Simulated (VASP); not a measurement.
# SiC (F-43m) in VASP: single point with r2SCAN

Aim: the single point of SiC with r2SCAN.

Everything below comes from runs of VASP 6.6.1. Logs are shortened: lines on timing, memory, paths and dates and some standing lists are left out, and cuts for length are marked.

### 1 The cell of the first run

The structure is cubic, space group F-43m (No. 216). The conventional cell has a = 4.356 Å, b = 4.356 Å, c = 4.356 Å, α = 90.00°, β = 90.00°, γ = 90.00°. Within 2.5 Å of Si (site symmetry -43m) lie 4 C at 1.89 Å. Within 2.5 Å of C (site symmetry -43m) lie 4 Si at 1.89 Å.

### 2 Single point, r2SCAN

Input file POSCAR:

```
SiC
1.0
    3.0803449513      0.0000000000      0.0000000000
   -1.5401724757      2.6676569803      0.0000000000
    0.0000000000      0.0000000000      7.5452725811
Si C
3 3
Direct
    0.0000000000      0.0000000000      0.0000002938
    0.3333333333      0.6666666667      0.3333336271
    0.6666666667      0.3333333333      0.6666669605
    0.0000000000      0.0000000000      0.2499997062
    0.3333333333      0.6666666667      0.5833330395
    0.6666666667      0.3333333333      0.9166663729
```

Input file INCAR.step1:

```
SYSTEM = SiC
PREC = Accurate ; ENCUT = 660
ISMEAR = 0 ; SIGMA = 0.01
LREAL = .FALSE. ; LASPH = .TRUE.
NELM = 120 ; NBANDS = 21
GGA = PE ; ALGO = Normal
EDIFF = 1E-5 ; LWAVE = .TRUE.
LCHARG = .FALSE. ; GGA_COMPAT = .FALSE.
```

Input file INCAR.step2:

```
SYSTEM = SiC
PREC = Accurate ; ENCUT = 660
EDIFF = 1E-6 ; ISMEAR = 0
SIGMA = 0.01 ; LREAL = .FALSE.
LASPH = .TRUE. ; NELM = 120
ALGO = Normal ; ISIF = 2
LWAVE = .FALSE. ; LCHARG = .TRUE.
METAGGA = R2SCAN ; LMIXTAU = .TRUE.
LELF = .TRUE. ; LVHAR = .TRUE.
NBANDS = 21 ; ISTART = 1
GGA_COMPAT = .FALSE.
```

Input file KPOINTS:

```
Automatic mesh
0
G
  12 12 4
  0 0 0
```

Potentials or basis: VASP PAW PBE potentials, release 64 (Si, C).

Started as:

```
cat potpaw_PBE.64/Si/POTCAR potpaw_PBE.64/C/POTCAR > POTCAR
cp INCAR.step1 INCAR
mpirun -np 1 vasp_std > vasp.out
cp INCAR.step2 INCAR
mpirun -np 1 vasp_std > vasp.out
```

OUTCAR:

```text
SYSTEM = SiC
   PREC = Accurate
   ENCUT = 660
   EDIFF = 1E-6
   ISMEAR = 0
   LREAL = .FALSE.
   LASPH = .TRUE.
   NELM = 120
   ISIF = 2
   METAGGA = R2SCAN
   ISTART = 1

 ion  position               nearest neighbor table
   1  0.000  0.000  0.000-   4 1.89   6 1.89   6 1.89   6 1.89   3 3.08   2 3.08   3 3.08   2 3.08
                             2 3.08   3 3.08
   2  0.333  0.667  0.333-   5 1.89   4 1.89   4 1.89   4 1.89   1 3.08   1 3.08   1 3.08   3 3.08
                             3 3.08   3 3.08
   3  0.667  0.333  0.667-   6 1.89   5 1.89   5 1.89   5 1.89   1 3.08   1 3.08   1 3.08   2 3.08
                             2 3.08   2 3.08
   4  0.000  0.000  0.250-   1 1.89   2 1.89   2 1.89   2 1.89
   5  0.333  0.667  0.583-   2 1.89   3 1.89   3 1.89   3 1.89
   6  0.667  0.333  0.917-   3 1.89   1 1.89   1 1.89   1 1.89

  LATTYP: Found a hexagonal cell.
 ALAT       =     3.0803449513
 C/A-ratio  =     2.4494894891

  Lattice vectors:

 A1 = (   3.0803449513,   0.0000000000,   0.0000000000)
 A2 = (  -1.5401724757,   2.6676569803,   0.0000000000)
 A3 = (   0.0000000000,   0.0000000000,   7.5452725811)

Analysis of symmetry for initial positions (statically):
=====================================================================
 Subroutine PRICEL returns following result:

  LATTYP: Found a face centered cubic cell.
 ALAT       =     4.3562653058

  Lattice vectors:

 A1 = (   1.5401724755,  -0.8892189933,   2.5150908601)
 A2 = (  -0.0000000002,   1.7784379870,   2.5150908601)
 A3 = (  -1.5401724753,  -0.8892189936,   2.5150908609)

   3 primitive cells build up your supercell.

 Routine SETGRP: Setting up the symmetry group for a
 hexagonal supercell.

 Subroutine GETGRP returns: Found  6 space group operations
 (whereof  6 operations were pure point group operations)
 out of a pool of 24 trial point group operations.

The static configuration has the point symmetry C_3v.

Analysis of symmetry for dynamics (positions and initial velocities):
=====================================================================
 Subroutine PRICEL returns following result:

  LATTYP: Found a face centered cubic cell.
 ALAT       =     4.3562653058

  Lattice vectors:

 A1 = (   1.5401724755,  -0.8892189933,   2.5150908601)
 A2 = (  -0.0000000002,   1.7784379870,   2.5150908601)
 A3 = (  -1.5401724753,  -0.8892189936,   2.5150908609)

   3 primitive cells build up your supercell.

 Routine SETGRP: Setting up the symmetry group for a
 hexagonal supercell.

 Subroutine GETGRP returns: Found  6 space group operations
 (whereof  6 operations were pure point group operations)
 out of a pool of 24 trial point group operations.

The dynamic configuration has the point symmetry C_3v.

 Subroutine INISYM returns: Found  6 space group operations
 (whereof  6 operations are pure point group operations),
 and found     3 'primitive' translations

----------------------------------------------------------------------------------------

                                     Primitive cell

  volume of cell :      20.6673

  direct lattice vectors                    reciprocal lattice vectors
     1.540172476 -0.889218993  2.515090860     0.324638966 -0.187430394  0.132533317
    -0.000000000  1.778437987  2.515090860     0.000000000  0.374860789  0.132533317
    -1.540172475 -0.889218994  2.515090861    -0.324638966 -0.187430394  0.132533317

  length of vectors
     3.080344738  3.080344739  3.080344739     0.397599913  0.397599913  0.397599913

  position of ions in fractional coordinates (direct lattice)
     0.000000294  0.000000294  0.000000294
     0.249999706  0.249999706  0.249999706

  ion indices of the primitive-cell ions
   primitive index   ion index
                 1           1
                 2           4

----------------------------------------------------------------------------------------

 KPOINTS: Automatic mesh

Automatic generation of k-mesh.
 Grid dimensions read from file:
 generate k-points for:   12   12    4

 Generating k-lattice:

  Cartesian coordinates                     Fractional coordinates (reciprocal lattice)
     0.027053247  0.015619200  0.000000000     0.083333333 -0.000000000  0.000000000
     0.000000000  0.031238399  0.000000000     0.000000000  0.083333333  0.000000000
     0.000000000  0.000000000  0.033133329     0.000000000  0.000000000  0.250000000

  Length of vectors
     0.031238399  0.031238399  0.033133329

  Shift w.r.t. Gamma in fractional coordinates (k-lattice)
     0.000000000  0.000000000  0.000000000

 Subroutine IBZKPT returns following result:
 ===========================================

 Found     69 irreducible k-points:

 Following reciprocal coordinates:
            Coordinates               Weight
  0.000000  0.000000  0.000000      1.000000
  0.083333 -0.000000  0.000000      6.000000
  0.166667 -0.000000  0.000000      6.000000
  0.250000 -0.000000  0.000000      6.000000
  0.333333 -0.000000  0.000000      6.000000
  0.416667 -0.000000  0.000000      6.000000
[... 16 lines left out ...]
  0.166667 -0.000000  0.250000      6.000000
  0.000000  0.166667  0.250000      6.000000
 [... further k-points ...]
   k-points           NKPTS =     69   k-points in BZ     NKDIM =     69   number of bands    NBANDS=     21
   number of dos      NEDOS =    301   number of ions     NIONS =      6
   total plane-waves  NPLWV =  50176
   dimension x,y,z NGX =    28 NGY =   28 NGZ =   64
   dimension x,y,z NGXF=    56 NGYF=   56 NGZF=  128
   ions per type =               3   3
   NGX,Y,Z   is equivalent  to a cutoff of  15.11, 15.11, 14.10 a.u.
   NGXF,Y,Z  is equivalent  to a cutoff of  30.22, 30.22, 28.20 a.u.
 SYSTEM =  SiC
   PREC   = accura    normal or accurate (medium, high low for compatibility)
   ISTART =      1    job   : 0-new  1-cont  2-samecut
   ICHARG =      0    charge: 1-file 2-atom 10-const
   ISPIN  =      1    spin polarized calculation?
   LNONCOLLINEAR =      F non collinear calculations
   LSORBIT =      F    spin-orbit coupling
   LASPH  =      T    aspherical Exc in radial PAW
   ENCUT  =  660.0 eV  48.51 Ry    6.96 a.u.   6.45  6.45 15.81*2*pi/ulx,y,z
   NELM   =    120;   NELMIN=  2; NELMDL=  0     # of ELM steps
   EDIFF  = 0.1E-05   stopping-criterion for ELM
   LREAL  =      F    real-space projection
   EDIFFG = 0.1E-04   stopping-criterion for IOM
   NSW    =      0    number of steps for IOM
   IBRION =     -1    ionic relax: 0-MD 1-quasi-New 2-CG
   NFREE  =      0    steps in history (QN), initial steepest desc. (CG)
   ISIF   =      2    stress and relaxation
   ISYM   =      2    0-nonsym 1-usesym 2-fastsym
   POTIM  = 0.5000    time-step for ionic-motion
   TEBEG  =    0.0;   TEEND  =   0.0 temperature during run
   PSTRESS=    0.0 pullay stress
   NELECT =      24.0000    total number of electrons
   NUPDOWN=      -1.0000    fix difference up-down
   EMIN   =  10.00;   EMAX   =-10.00  energy-range for DOS
   EFERMI =   0.00;   METHOD = LEGACY
   ISMEAR =     0;   SIGMA  =   0.01  broadening in eV -4-tet -1-fermi 0-gaus
   EFERMI_NEDOS =   21; number of points for ismear=-14 and -15
   IALGO  =     38    algorithm
   IMIX   =      4    mixing-type and parameters
     AMIX     =   0.40;   BMIX     =  1.00
     AMIX_MAG =   1.60;   BMIX_MAG =  1.00
  volume/ion in A,a.u.               =      10.33        69.73
  Fermi-wavevector in a.u.,A,eV,Ry     =   1.193101  2.254634 19.367752  1.423490
  Thomas-Fermi vector in A             =   2.329123
   LORBIT       =      0    0 simple, 1 ext, 2 COOP (PROOUT), +10 PAW based schemes
   METAGGA = R2SCAN    functional components
   LHFCALC =     F    Hartree Fock is set to
   AEXX    =    0.0000 exact exchange contribution
   IVDW    =     0    specifies the selected vdW correction
   LEPSILON=     F    determine dielectric tensor
   LRPA    =     F    only Hartree local field effects (RPA)
 non-spin polarized calculation
 Gauss-broadening in eV      SIGMA  =   0.01
  energy-cutoff  :      660.00
  volume of cell :       62.00
 maximum number of plane-waves:      2431
 NGX is ok and might be reduce to    28

 number of electron      24.0000000 magnetization

 Free energy of the ion-electron system (eV)
  ---------------------------------------------------
  ext. energy  EPLUGINS =         0.00000000
  ---------------------------------------------------
  free energy    TOTEN  =       -57.99491511 eV

  energy without entropy =      -57.99491511  energy(sigma->0) =      -57.99491511

 E-fermi :   8.0550     XC(G=0): -11.9398

 val. band max:        7.9936104901   @ k =   0.0000   0.0000   0.0000
 cond. band min:       9.7192608285   @ k =   0.5000  -0.0000   0.0000
 fundamental gap:      1.7256503384
 Fermi energy:         8.0550408394

 k-point     1 :       0.0000    0.0000    0.0000
  band No.  band energies     occupation
      1      -8.1944      2.00000
      2      -6.0642      2.00000
      3      -6.0642      2.00000
      4       1.5689      2.00000
      5       1.5689      2.00000
      6       7.1074      2.00000
[... 13 lines left out ...]
     20      16.1969      0.00000
     21      16.1969      0.00000

 k-point     2 :       0.0833   -0.0000    0.0000
  band No.  band energies     occupation
      1      -8.0691      2.00000
      2      -5.9485      2.00000
      3      -5.9474      2.00000
      4       1.6473      2.00000
      5       1.6498      2.00000
      6       6.2457      2.00000
[... 13 lines left out ...]
     20      16.1394      0.00000
     21      16.2573      0.00000

 k-point     3 :       0.1667   -0.0000    0.0000
  band No.  band energies     occupation
      1      -7.6967      2.00000
      2      -5.6106      2.00000
      3      -5.6004      2.00000
      4       1.8375      2.00000
      5       1.8507      2.00000
      6       4.7432      2.00000
[... 13 lines left out ...]
     20      16.9420      0.00000
     21      16.9980      0.00000
[... 457 lines left out ...]
 k-point    23 :       0.1667   -0.0000    0.2500
  band No.  band energies     occupation
      1      -7.5567      2.00000
      2      -6.4833      2.00000
      3      -4.6630      2.00000
      4       0.3147      2.00000
      5       3.4635      2.00000
      6       5.1864      2.00000
[... 13 lines left out ...]
     20      17.4262      0.00000
     21      17.4414      0.00000

 k-point    24 :       0.0000    0.1667    0.2500
  band No.  band energies     occupation
      1      -7.5590      2.00000
      2      -6.4758      2.00000
      3      -4.6735      2.00000
      4       0.3386      2.00000
      5       3.6046      2.00000
      6       4.6862      2.00000
[... 13 lines left out ...]
     20      17.0227      0.00000
     21      17.2546      0.00000

 [... further k-points ...]

------------------------ aborting loop because EDIFF is reached ----------------------------------------

  FORCE on cell =-STRESS in cart. coord.  units (eV):
  Direction    XX          YY          ZZ          XY          YZ          ZX
  --------------------------------------------------------------------------------------
  -------------------------------------------------------------------------------------
  Total       -0.1615002     -0.1615002     -0.1614871      0.0000000      0.0000000      0.0000000
  in kB       -4.1732984     -4.1732984     -4.1729591      0.0000000      0.0000000      0.0000000
  external PRESSURE =      -4.1731853 kB  Pullay stress =       0.0000000 kB

 VOLUME and BASIS-vectors are now :
 -----------------------------------------------------------------------------
  energy-cutoff  :      660.00
  volume of cell :       62.00
      direct lattice vectors                 reciprocal lattice vectors
     3.080344951  0.000000000  0.000000000     0.324638966  0.187430394  0.000000000
    -1.540172476  2.667656980  0.000000000     0.000000000  0.374860789  0.000000000
     0.000000000  0.000000000  7.545272581     0.000000000  0.000000000  0.132533317

 POSITION                                       TOTAL-FORCE (eV/Angst)
 -----------------------------------------------------------------------------------
      0.00000      0.00000      0.00000        -0.000000      0.000000     -0.000082
     -0.00000      1.77844      2.51509        -0.000000      0.000000     -0.000082
      1.54017      0.88922      5.03018        -0.000000      0.000000     -0.000082
      0.00000      0.00000      1.88632         0.000000     -0.000000      0.000082
     -0.00000      1.77844      4.40141         0.000000     -0.000000      0.000082
      1.54017      0.88922      6.91650         0.000000     -0.000000      0.000082
 -----------------------------------------------------------------------------------
    total drift:                                0.000000     -0.000000     -0.000052

  FREE ENERGIE OF THE ION-ELECTRON SYSTEM (eV)
  ---------------------------------------------------
  free  energy   TOTEN  =       -57.9949151142 eV

  energy  without entropy=      -57.9949151142  energy(sigma->0) =      -57.99491511
```

Run time: 9.1 min. Hardware: 1 thread of Intel Xeon (Emerald Rapids), shared host; peak memory 0.28 GiB.

What came out:

```
Free energy            : -57.9949 eV
Pressure               : -0.4 GPa
Band gap on the k mesh : 1.73 eV
```

Levels at points of the mesh, in eV from the valence-band top:
```
           k point  band 10  band 11  band 12  band 13  band 14  band 15
(0.00, 0.00, 0.00)     0.00     0.00     0.00     6.26     6.26     6.85
(0.50, 0.00, 0.00)    -2.88    -1.83    -1.83     1.73     4.83     5.35
(0.00, 0.00, 0.50)    -0.35    -0.35    -0.35     6.00     6.93     6.93
(0.50, 0.00, 0.50)    -2.91    -1.11    -1.11     3.15     3.15     6.00
```

Caveat: the PAW data sets were made with another functional, which shifts forces and pressure a little. A k mesh can miss the band edges.
